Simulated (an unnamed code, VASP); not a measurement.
# GeF5 in VASP and in the unnamed code

```
Ge F
1.0
     1.87115   -5.49229    0.00000
     1.87115    5.49229    0.00000
     0.00000    0.00000    3.73695
Ge F
1 5
Direct
  0.00000 0.00000 0.00000
  0.33658 0.66342 0.00000
  0.66342 0.33658 0.00000
  0.50000 0.50000 0.50000
  0.83417 0.16583 0.50000
  0.16583 0.83417 0.50000
```

Change from the starting cell: species swapped into the HfPd5 type (Cmmm, No. 65).

Alike in both runs: task relaxation of cell and atoms; functional PBE; k mesh 6 × 6 × 6; occupations gaussian, width 0.1 eV; no spin polarisation.

```csv
,VASP,unnamed code
version,VASP 6.6.1,unnamed code
potentials or method,"VASP PAW PBE potentials, release 64 (Ge_d, F)","scalar-relativistic, plane waves, PAW"
plane-wave cutoff (eV),600,420
valence electrons in the cell,49,49
```

```tsv
	VASP	unnamed code	unnamed code less VASP
gap on the k mesh at the Fermi level, each at its own relaxed structure (eV)	none	none	-
relaxed volume (Å³/atom)	10.94	12.03	+1.086
relaxed length of the cell vector where the two differ most in proportion (Å)	5.380	5.830	+0.4497
```

A gap of «none» marks a metal or a gap that the smearing closes. One of these differences is far larger than is usual between the two programs; its cause wasn't traced.

How long it took:

- unnamed code: 271 s of wall time on 1 thread of an Intel Xeon at 2.5 GHz (Skylake/Cascade Lake), started by `dft run input.yaml --threads 1 --pin off --max-ram 2560MiB --backend cpu --events-out ev --progress --plain --runs-dir out`.

Each time is that of a single run on a shared host, so it is rough. The unnamed code's time covers its whole relaxation, of 15 steps. The unnamed code was a development build. These times show the scale of the cost.
